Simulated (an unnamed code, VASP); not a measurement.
Two plane-wave programs on SiS2

```
CELL_PARAMETERS angstrom
0.00000 2.94697 2.94697
2.94697 0.00000 2.94697
2.94697 2.94697 0.00000
ATOMIC_POSITIONS crystal
Si 0.00000 0.00000 0.00000
S 0.25000 0.25000 0.25000
S 0.75000 0.75000 0.75000
```

Alike in both runs: task single point; functional PBE; k mesh 6 × 6 × 6; occupations fermi-dirac, width 0.02 eV; no spin polarisation.

|  | VASP | unnamed code |
| --- | --- | --- |
| version | VASP 6.6.1 | unnamed code |
| potentials or method | VASP PAW PBE potentials, release 64 (Si, S) | plane waves |
| plane-wave cutoff (eV) | 500 | 420 |
| valence electrons in the cell | 16 | 16 |

```tsv
	VASP	unnamed code	unnamed code less VASP
pressure (GPa)	0.5	0.6	+0.07
```

Run times:

|  | VASP | unnamed code |
| --- | --- | --- |
| wall time | not given | 3.2 s |
| run on | 1 core | 4 threads |
| processor | Intel Xeon 8259CL | Arm Neoverse N1 |
| launch command | `mpirun -np 1 vasp_std > vasp.out` | `dft run input.yaml --threads 4 --pin off --max-ram 3686MiB --backend cpu --events-out ev --progress --plain --runs-dir out` |

Each time is that of a single run on a shared host, so it is rough. A time includes anything else that the run computed. The unnamed code was a development build.
